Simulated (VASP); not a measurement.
# GaReSi: single point with PBE+D3(BJ)

GaReSi:

```
Re Ga Si
1.0
     3.18344    0.00000    0.00000
     0.00000    3.18344    0.00000
     0.00000    0.00000    8.05145
Re Ga Si
2 2 2
Direct
  0.75000 0.75000 0.72965
  0.25000 0.25000 0.27035
  0.25000 0.25000 0.91433
  0.75000 0.75000 0.08567
  0.75000 0.75000 0.41586
  0.25000 0.25000 0.58414
```

```json
{
  "Program": "VASP 6.6.1",
  "Task": "single point",
  "Functional": "PBE",
  "Dispersion": "D3(BJ)",
  "Potentials or basis": "VASP PAW PBE potentials, release 64 (Re, Ga_d, Si)",
  "Cutoff": "600 eV",
  "k mesh": "6 × 6 × 3",
  "Occupations": "fermi-dirac, width 0.1 eV",
  "Spin": "no spin polarisation"
}
```

- Pressure: -0.8 GPa
- Largest force: 0.012 eV/Å
- Band gap on the k mesh: 0.25 eV (least direct gap 0.89 eV)
- Dispersion energy per atom: -0.526 eV

Forces on the atoms (eV/Å):
```
Re   0.000  0.000 -0.003
Re   0.000  0.000  0.003
Ga   0.000  0.000  0.003
Ga   0.000  0.000 -0.003
Si   0.000  0.000  0.012
Si   0.000  0.000 -0.012
```

Levels at points of the mesh, in eV from the valence-band top:
```
           k point  band 20  band 21  band 22  band 23  band 24  band 25  band 26  band 27  band 28  band 29
(0.00, 0.00, 0.00)    -2.18    -0.94    -0.94    -0.11     0.00     0.89     0.89     3.25     4.10     4.44
(0.50, 0.00, 0.00)    -2.77    -2.45    -2.45    -0.88    -0.88     1.54     1.54     2.92     2.92     4.77
(0.50, 0.50, 0.00)    -3.34    -3.29    -3.29    -0.94    -0.94     1.82     1.82     2.34     2.34     3.52
```

It took 100 s on 1 thread of Intel Xeon 8481C, on a shared host, peak memory 0.26 GiB.

Caveat: three body term missing; spin-orbit coupling is left out, which moves the levels of the heavy elements. A k mesh can miss the band edges.
